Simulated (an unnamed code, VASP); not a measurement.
## Two plane-wave programs on CaF2

```
Ca F
1.0
     3.74710    0.00000    0.00000
     0.00000    3.74710    0.00000
     0.00000    0.00000    3.20078
Ca F
1 2
Direct
  0.00000 0.00000 0.50000
  0.00000 0.50000 0.00000
  0.50000 0.00000 0.00000
```

Change from the starting cell: strain +0.0600 x Voigt [0, 0, 1, 0, 0, 0], atoms carried along.

Alike in both runs: task single point; functional PBE; k mesh 6 × 6 × 8; occupations gaussian, width 0.05 eV; no spin polarisation.

|  | VASP | unnamed code |
| --- | --- | --- |
| version | VASP 6.6.1 | unnamed code |
| potentials or method | VASP PAW PBE potentials, release 64 (Ca_sv, F), cutoff 600 eV | scalar-relativistic, plane waves, PAW |
| valence electrons in the cell | 24 | 24 |

|  | VASP | unnamed code | unnamed code less VASP |
| --- | --- | --- | --- |
| gap on the k mesh at the Fermi level (eV) | 4.88 | 4.89 | +0.011 |
| least direct gap on the mesh (eV) | 5.42 | 5.43 | +0.010 |
| pressure (GPa) | -4.1 | -4.1 | 0.00 |
| traceless stress, the component that is largest in VASP (GPa) | -7.21 | -7.31 | -0.098 |

Time and hardware:

|  | VASP | unnamed code |
| --- | --- | --- |
| wall time | not given | 5.3 s |
| run on | 1 core | 1 thread |
| processor | AMD EPYC 7R13 | AMD EPYC 7571 |
| launch command | `mpirun -np 1 vasp_std > vasp.out` | `dft run input.yaml --threads 1 --pin off --max-ram 2560MiB --backend cpu --events-out ev --progress --plain --runs-dir out` |

Each run was timed once on a host shared with other jobs, which can slow it. A time includes anything else that the run computed. The unnamed code was a development build. These times show the scale of the cost.
